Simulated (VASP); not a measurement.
A run of VASP 6.6.1 is set up as follows.

The input INCAR:

```
PREC     = Accurate       # precision mode
ENCUT    = 600            # plane-wave cutoff, eV
EDIFF    = 1E-6           # SCF threshold, eV
ISMEAR   = 0              # smearing method
SIGMA    = 0.016          # smearing width, eV
LREAL    = F              # projectors in reciprocal space
LASPH    = T              # aspherical terms in the spheres
NELM     = 200            # most SCF steps
ALGO     = Normal         # electronic algorithm
ISIF     = 2              # what is computed and relaxed
LWAVE    = F              # write WAVECAR
LCHARG   = T              # write CHGCAR
ISPIN    = 2              # spin polarisation
MAGMOM   = 2 2 2 2        # initial moments
LORBIT   = 11             # projections on sites
LMAXMIX  = 4              # l up to which the mixer works
GGA      = PE             # functional
LELF     = T              # ELF
LVHAR    = T            
NBANDS   = 30             # bands
GGA_COMPAT= F
```

File KPOINTS:

```
Automatic mesh
0
Gamma
  12 12 4
```

The input POSCAR:

```
Co
1.0
    2.4705617809      0.0000000000      0.0000000000
   -1.2352808905      2.1395692639      0.0000000000
    0.0000000000      0.0000000000      8.0882338000
Co
4
Direct
    0.6666666667      0.3333333333      0.7500000000
    0.0000000000      0.0000000000      0.5000000000
    0.3333333333      0.6666666667      0.2500000000
    0.0000000000      0.0000000000      0.0000000000
```

Potentials or basis: VASP PAW PBE potentials, release 64 (Co).

Run with:

```console
$ cat potpaw_PBE.64/Co/POTCAR > POTCAR
$ mpirun -np 1 vasp_std > vasp.out
```

Problem. What does it give for the site moments?

Solution. Co +1.67, +1.65 (each value once) μB.

Problem. Predict the net moment.

Solution. 6.58 μB per cell.

Problem. Predict the pressure.

Solution. 3.7 GPa.

Stress tensor (GPa, compression positive):
```
5.13 0.00 0.00
0.00 5.13 0.00
0.00 0.00 0.77
```

Caveat: the cell stands under pressure.

Timing: the PBE single point behind this (4 atoms in its input) took 4.6 min of wall time on one MPI rank of virtual AMD Turin. The host was shared, so the time is rough.
